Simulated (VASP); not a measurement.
Set up this calculation in VASP 6.6.1, as the native input.

```yaml
Task: single point
Functional: PBEsol
Potentials_or_basis: VASP PAW PBE potentials, release 64 (Mg_sv, O)
Cutoff: 840 eV
k_mesh: 12 × 12 × 12
Occupations: gaussian, width 0.05 eV
Spin: no spin polarisation
Dipole_correction: no
Further_INCAR_settings: ALGO = Normal; EDIFF = 1e-06; NBANDS = 18
```

The structure of MgO2 lies in POSCAR:

```
MgO2
1.0
    1.6047610160      0.9265092046      3.4939788749
   -1.6047610160      0.9265092046      3.4939788749
    0.0000000000     -1.8530184092      3.4939788749
Mg O
1 2
Direct
    0.0000000000      0.0000000000      0.0000000000
    0.4478664435      0.4478664435      0.4478664435
    0.5521335565      0.5521335565      0.5521335565
```

This cell differs from its parent crystal: atoms displaced along a vibrational mode.

The input as run:

INCAR

```
SYSTEM = MgO2
  PREC = Accurate
  ENCUT = 840
  EDIFF = 1E-6
  ISMEAR = 0
  SIGMA = 0.05
  LREAL = .False.
  LASPH = .True.
  NELM = 120
  ALGO = Normal
  ISIF = 2
  LWAVE = .False.
  LCHARG = .True.
  GGA = PS
  LELF = .True.
  LVHAR = .True.
  NBANDS = 18
  GGA_COMPAT = .False.
```

KPOINTS

```
regular mesh
0
Gamma
  12 12 12
  0 0 0
```

Potentials or basis: VASP PAW PBE potentials, release 64 (Mg_sv, O).

The run is started by

```bash
$ cat potpaw_PBE.64/Mg_sv/POTCAR potpaw_PBE.64/O/POTCAR > POTCAR
$ mpirun -np 1 vasp_std > vasp.out
```

It gave:

* Pressure: 52.9 GPa
* Largest force: 34.447 eV/Å
* Band gap on the k mesh: 1.72 eV (least direct gap 1.87 eV)

Caveat: the cell differs from its parent crystal (atoms displaced along a vibrational mode); the standard files for N, O and F lose accuracy on very short bonds; the stress differs along the axes, from -12 to 183 GPa; the PAW data sets were made with another functional, which shifts forces and pressure a little.

Run time: 2.3 min on 1 thread of Intel(R) Xeon(R) 6975P-C (Granite Rapids), on a shared host, peak memory 0.36 GiB.
